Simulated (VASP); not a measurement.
# HC16 (a cell with a defect) in VASP: single point with PBE

Aim: the single point of HC16 (a cell with a defect) with PBE.

Everything below comes from runs of VASP 6.6.1. Logs are shortened: lines on timing, memory, paths and dates and some standing lists are left out, and cuts for length are marked.

### 1 The cell of the first run

The cell holds a defect, 17 atoms: a = 5.049 Å, b = 5.049 Å, c = 5.049 Å, α = 60.00°, β = 60.00°, γ = 60.00°.

### 2 Single point, PBE

INCAR

```
SYSTEM = HC16
PREC = Accurate
ENCUT = 520
EDIFF = 1E-6
ISMEAR = 0
SIGMA = 0.05
LREAL = .False.
LASPH = .True.
NELM = 120
ALGO = Normal
ISIF = 2
LWAVE = .False.
LCHARG = .False.
GGA = PE
NELECT = 64.0
NBANDS = 46
GGA_COMPAT = .False.
```

KPOINTS

```
regular mesh
0
Gamma
  3 3 3
  0 0 0
```

POSCAR

```
HC16
1.0
    0.0000000000      3.5700000000      3.5700000000
    3.5700000000      0.0000000000      3.5700000000
    3.5700000000      3.5700000000      0.0000000000
C H
16 1
Direct
   -0.0094002801     -0.0002173669      0.0042008403
    0.1143677871      0.1234075630      0.1299770308
   -0.0073267507      0.0024326331      0.5027396359
    0.1130805322      0.1288861345      0.6304407563
   -0.0072896359      0.4993011204      0.0035563025
    0.1152861345      0.6259413165      0.1283357143
   -0.0095186275      0.5029371148      0.5014735294
    0.1105773109      0.6310840336      0.6271375350
    0.4903964986     -0.0134457983      0.0181922969
    0.6171420168      0.1234658263      0.1304535014
    0.4870735294      0.0033401961      0.5032124650
    0.6293308123      0.1000638655      0.6284540616
    0.4892385154      0.4997200280      0.0042502801
    0.6199222689      0.6181077031      0.1276278711
    0.4824252101      0.5283154062      0.4932229692
    0.6161039216      0.6319280112      0.6268784314
    0.4696533613      0.3047637255      0.7480799720
```

Potentials or basis: VASP PAW PBE potentials, release 64 (C, H).

The run is started by

```console
cat potpaw_PBE.64/C/POTCAR potpaw_PBE.64/H/POTCAR > POTCAR
mpirun -np 1 vasp_std > vasp.out
```

OUTCAR:

```text
SYSTEM = HC16
   PREC = Accurate
   ENCUT = 520
   EDIFF = 1E-6
   ISMEAR = 0
   LREAL = .False.
   LASPH = .True.
   NELM = 120
   ISIF = 2
   GGA = PE
   NELECT = 64.0

 ion  position               nearest neighbor table
   1  0.991  1.000  0.004-   2 1.54  10 1.54   4 1.54   6 1.54
   2  0.114  0.123  0.130-   3 1.54   1 1.54   5 1.55   9 1.55
   3  0.993  0.002  0.503-  12 1.50   8 1.53   2 1.54   4 1.54
   4  0.113  0.129  0.630-   1 1.54  11 1.54   7 1.54   3 1.54
   5  0.993  0.499  0.004-  14 1.54   6 1.54   2 1.55   8 1.55
   6  0.115  0.626  0.128-   7 1.54   1 1.54  13 1.54   5 1.54
   7  0.990  0.503  0.501-   6 1.54   8 1.54   4 1.54  16 1.54
   8  0.111  0.631  0.627-   3 1.53  15 1.54   7 1.54   5 1.55
   9  0.490  0.987  0.018-  14 1.52  10 1.55   2 1.55  12 1.61
  10  0.617  0.123  0.130-  11 1.54   1 1.54   9 1.55  13 1.55
  11  0.487  0.003  0.503-  12 1.51  16 1.53  10 1.54   4 1.54
  12  0.629  0.100  0.628-  17 1.18   3 1.50  11 1.51   9 1.61  15 1.77
  13  0.489  0.500  0.004-  14 1.54   6 1.54  10 1.55  16 1.56
  14  0.620  0.618  0.128-  15 1.51   9 1.52  13 1.54   5 1.54
  15  0.482  0.528  0.493-  17 1.21  14 1.51  16 1.53   8 1.54  12 1.77
  16  0.616  0.632  0.627-  11 1.53  15 1.53   7 1.54  13 1.56
  17  0.470  0.305  0.748-  12 1.18  15 1.21

  LATTYP: Found a face centered cubic cell.
 ALAT       =     7.1400000000

  Lattice vectors:

 A1 = (   0.0000000000,   3.5700000000,   3.5700000000)
 A2 = (   3.5700000000,   0.0000000000,   3.5700000000)
 A3 = (   3.5700000000,   3.5700000000,   0.0000000000)

Analysis of symmetry for initial positions (statically):
=====================================================================
 Subroutine PRICEL returns:
 Original cell was already a primitive cell.

 Routine SETGRP: Setting up the symmetry group for a
 face centered cubic supercell.

 Subroutine GETGRP returns: Found  1 space group operations
 (whereof  1 operations were pure point group operations)
 out of a pool of 48 trial point group operations.

The static configuration has the point symmetry C_1 .

Analysis of symmetry for dynamics (positions and initial velocities):
=====================================================================
 Subroutine PRICEL returns:
 Original cell was already a primitive cell.

 Routine SETGRP: Setting up the symmetry group for a
 face centered cubic supercell.

 Subroutine GETGRP returns: Found  1 space group operations
 (whereof  1 operations were pure point group operations)
 out of a pool of 48 trial point group operations.

The dynamic configuration has the point symmetry C_1 .

 Subroutine INISYM returns: Found  1 space group operations
 (whereof  1 operations are pure point group operations),
 and found     1 'primitive' translations

----------------------------------------------------------------------------------------

                                     Primitive cell

  volume of cell :      90.9986

  direct lattice vectors                    reciprocal lattice vectors
     0.000000000  3.570000000  3.570000000    -0.140056022  0.140056022  0.140056022
     3.570000000  0.000000000  3.570000000     0.140056022 -0.140056022  0.140056022
     3.570000000  3.570000000  0.000000000     0.140056022  0.140056022 -0.140056022

  length of vectors
     5.048742418  5.048742418  5.048742418     0.242584147  0.242584147  0.242584147

  position of ions in fractional coordinates (direct lattice)
     0.990599720  0.999782633  0.004200840
     0.114367787  0.123407563  0.129977031
     0.992673249  0.002432633  0.502739636
     0.113080532  0.128886135  0.630440756
     0.992710364  0.499301120  0.003556303
     0.115286135  0.625941316  0.128335714
[... 9 lines left out ...]
     0.616103922  0.631928011  0.626878431
     0.469653361  0.304763726  0.748079972

  ion indices of the primitive-cell ions
   primitive index   ion index
                 1           1
                 2           2
                 3           3
                 4           4
                 5           5
                 6           6
[... 9 lines left out ...]
                16          16
                17          17

----------------------------------------------------------------------------------------

 KPOINTS: regular mesh

Automatic generation of k-mesh.
 Grid dimensions read from file:
 generate k-points for:    3    3    3

 Generating k-lattice:

  Cartesian coordinates                     Fractional coordinates (reciprocal lattice)
    -0.046685341  0.046685341  0.046685341     0.333333333  0.000000000  0.000000000
     0.046685341 -0.046685341  0.046685341     0.000000000  0.333333333  0.000000000
     0.046685341  0.046685341 -0.046685341     0.000000000  0.000000000  0.333333333

  Length of vectors
     0.080861382  0.080861382  0.080861382

  Shift w.r.t. Gamma in fractional coordinates (k-lattice)
     0.000000000  0.000000000  0.000000000

 Subroutine IBZKPT returns following result:
 ===========================================

 Found     14 irreducible k-points:

 Following reciprocal coordinates:
            Coordinates               Weight
  0.000000  0.000000  0.000000      1.000000
  0.333333  0.000000  0.000000      2.000000
  0.000000  0.333333  0.000000      2.000000
  0.000000  0.000000  0.333333      2.000000
  0.333333  0.333333  0.333333      2.000000
  0.333333  0.333333  0.000000      2.000000
  0.000000  0.333333  0.333333      2.000000
  0.333333  0.000000  0.333333      2.000000
 -0.333333  0.333333  0.000000      2.000000
  0.000000 -0.333333  0.333333      2.000000
  0.333333  0.000000 -0.333333      2.000000
  0.333333  0.333333 -0.333333      2.000000
 -0.333333  0.333333 -0.333333      2.000000
  0.333333 -0.333333 -0.333333      2.000000
   k-points           NKPTS =     14   k-points in BZ     NKDIM =     14   number of bands    NBANDS=     46
   number of dos      NEDOS =    301   number of ions     NIONS =     17
   total plane-waves  NPLWV =  64000
   dimension x,y,z NGX =    40 NGY =   40 NGZ =   40
   dimension x,y,z NGXF=    80 NGYF=   80 NGZF=   80
   ions per type =              16   1
   NGX,Y,Z   is equivalent  to a cutoff of  13.17, 13.17, 13.17 a.u.
   NGXF,Y,Z  is equivalent  to a cutoff of  26.34, 26.34, 26.34 a.u.
 SYSTEM =  HC16
   PREC   = accura    normal or accurate (medium, high low for compatibility)
   ISTART =      0    job   : 0-new  1-cont  2-samecut
   ICHARG =      2    charge: 1-file 2-atom 10-const
   ISPIN  =      1    spin polarized calculation?
   LNONCOLLINEAR =      F non collinear calculations
   LSORBIT =      F    spin-orbit coupling
   LASPH  =      T    aspherical Exc in radial PAW
   ENCUT  =  520.0 eV  38.22 Ry    6.18 a.u.   9.39  9.39  9.39*2*pi/ulx,y,z
   NELM   =    120;   NELMIN=  2; NELMDL= -5     # of ELM steps
   EDIFF  = 0.1E-05   stopping-criterion for ELM
   LREAL  =      F    real-space projection
   EDIFFG = 0.1E-04   stopping-criterion for IOM
   NSW    =      0    number of steps for IOM
   IBRION =     -1    ionic relax: 0-MD 1-quasi-New 2-CG
   NFREE  =      0    steps in history (QN), initial steepest desc. (CG)
   ISIF   =      2    stress and relaxation
   ISYM   =      2    0-nonsym 1-usesym 2-fastsym
   POTIM  = 0.5000    time-step for ionic-motion
   TEBEG  =    0.0;   TEEND  =   0.0 temperature during run
   PSTRESS=    0.0 pullay stress
   NELECT =      64.0000    total number of electrons
   NUPDOWN=      -1.0000    fix difference up-down
   EMIN   =  10.00;   EMAX   =-10.00  energy-range for DOS
   EFERMI =   0.00;   METHOD = LEGACY
   ISMEAR =     0;   SIGMA  =   0.05  broadening in eV -4-tet -1-fermi 0-gaus
   EFERMI_NEDOS =   21; number of points for ismear=-14 and -15
   IALGO  =     38    algorithm
   IMIX   =      4    mixing-type and parameters
     AMIX     =   0.40;   BMIX     =  1.00
     AMIX_MAG =   1.60;   BMIX_MAG =  1.00
  volume/ion in A,a.u.               =       5.35        36.12
  Fermi-wavevector in a.u.,A,eV,Ry     =   1.455872  2.751200 28.838420  2.119564
  Thomas-Fermi vector in A             =   2.572856
   LORBIT       =      0    0 simple, 1 ext, 2 COOP (PROOUT), +10 PAW based schemes
   GGA     = PE    functional components
   LHFCALC =     F    Hartree Fock is set to
   AEXX    =    0.0000 exact exchange contribution
   IVDW    =     0    specifies the selected vdW correction
   LEPSILON=     F    determine dielectric tensor
   LRPA    =     F    only Hartree local field effects (RPA)
 non-spin polarized calculation
 Gauss-broadening in eV      SIGMA  =   0.05
  energy-cutoff  :      520.00
  volume of cell :       91.00
 maximum number of plane-waves:      2453
 NGX is ok and might be reduce to    40

 number of electron      64.0000001 magnetization

 Free energy of the ion-electron system (eV)
  ---------------------------------------------------
  ext. energy  EPLUGINS =         0.00000000
  ---------------------------------------------------
  free energy    TOTEN  =      -155.19921773 eV

  energy without entropy =     -155.19921773  energy(sigma->0) =     -155.19921773

 E-fermi :  10.1688     XC(G=0): -13.2436

 val. band max:        9.9214800698   @ k =   0.0000   0.0000   0.0000
 cond. band min:      12.6930921448   @ k =   0.0000   0.0000   0.0000
 fundamental gap:      2.7716120750
 Fermi energy:        10.1687927695

 k-point     1 :       0.0000    0.0000    0.0000
  band No.  band energies     occupation
      1     -11.9883      2.00000
      2      -6.9494      2.00000
      3      -5.9972      2.00000
      4      -5.9301      2.00000
      5      -5.8736      2.00000
      6      -4.7870      2.00000
[... 36 lines left out ...]
     43      17.7513      0.00000
     44      17.9111      0.00000

 k-point     2 :       0.3333    0.0000    0.0000
  band No.  band energies     occupation
      1     -11.2885      2.00000
      2      -8.9068      2.00000
      3      -6.6354      2.00000
      4      -6.1134      2.00000
      5      -5.9429      2.00000
      6      -5.2758      2.00000
[... 556 lines left out ...]
 k-point    14 :       0.3333   -0.3333   -0.3333
  band No.  band energies     occupation
      1     -10.3687      2.00000
      2      -9.0488      2.00000
      3      -8.8504      2.00000
      4      -7.0882      2.00000
      5      -6.7299      2.00000
      6      -4.4991      2.00000
[... 36 lines left out ...]
     43      19.1746      0.00000
     44      19.4362      0.00000
 [bands above 44 left out]

------------------------ aborting loop because EDIFF is reached ----------------------------------------

  FORCE on cell =-STRESS in cart. coord.  units (eV):
  Direction    XX          YY          ZZ          XY          YZ          ZX
  --------------------------------------------------------------------------------------
  -------------------------------------------------------------------------------------
  Total       -6.4811912     -5.7560392     -5.7398931     -1.7665558     -2.4810436      1.7849104
  in kB     -114.1118559   -101.3443835   -101.0601037    -31.1030732    -43.6827860     31.4262361
  external PRESSURE =    -105.5054477 kB  Pullay stress =       0.0000000 kB

 VOLUME and BASIS-vectors are now :
 -----------------------------------------------------------------------------
  energy-cutoff  :      520.00
  volume of cell :       91.00
      direct lattice vectors                 reciprocal lattice vectors
     0.000000000  3.570000000  3.570000000    -0.140056022  0.140056022  0.140056022
     3.570000000  0.000000000  3.570000000     0.140056022 -0.140056022  0.140056022
     3.570000000  3.570000000  0.000000000     0.140056022  0.140056022 -0.140056022

 POSITION                                       TOTAL-FORCE (eV/Angst)
 -----------------------------------------------------------------------------------
      3.58422      3.55144      7.10567         0.015902     -0.004371     -0.019012
      0.90458      0.87231      0.84886        -0.079844      0.078154      0.063973
      1.80347      5.33862      3.55253         0.097129     -0.037092      0.033657
      2.71080      2.65437      0.86382        -0.010006      0.001775     -0.024376
      1.79520      3.55667      5.32648         0.060464      0.020624     -0.064914
      2.69277      0.86973      2.64618         0.007567      0.026849      0.031125
[... 9 lines left out ...]
      4.49394      4.43745      4.45547         0.139427      0.121795      0.129835
      3.75865      4.34731      2.76467        -0.289718      0.065396     -0.062559
 -----------------------------------------------------------------------------------
    total drift:                                0.000108     -0.000018      0.000114

  FREE ENERGIE OF THE ION-ELECTRON SYSTEM (eV)
  ---------------------------------------------------
  free  energy   TOTEN  =      -155.1992177253 eV

  energy  without entropy=     -155.1992177253  energy(sigma->0) =     -155.19921773
```

Wall time 83 s (1 thread of Intel Xeon 8481C, shared host); peak memory 0.25 GiB.

What came out:

- Free energy: -155.1992 eV
- Largest force: 0.430 eV/Å

Forces in eV/Å, atoms in the order of the input:
```
C    0.016 -0.004 -0.019
C   -0.080  0.078  0.064
C    0.097 -0.037  0.034
C   -0.010  0.002 -0.024
C    0.060  0.021 -0.065
C    0.008  0.027  0.031
C   -0.008 -0.014 -0.035
C    0.054 -0.067  0.027
C   -0.104 -0.121  0.117
C   -0.042 -0.037 -0.018
C    0.024  0.031  0.085
C    0.325  0.070 -0.273
C   -0.040  0.015 -0.010
C    0.019  0.017  0.007
C   -0.170 -0.167  0.013
C    0.139  0.122  0.130
H   -0.290  0.065 -0.063
```

Caveat: the k points lie up to 0.51 Å⁻¹ apart; the cell carries a net charge on a neutralising background, which shifts energy and pressure; the cell is charged against a uniform background, so pressure and absolute levels hang on convention.
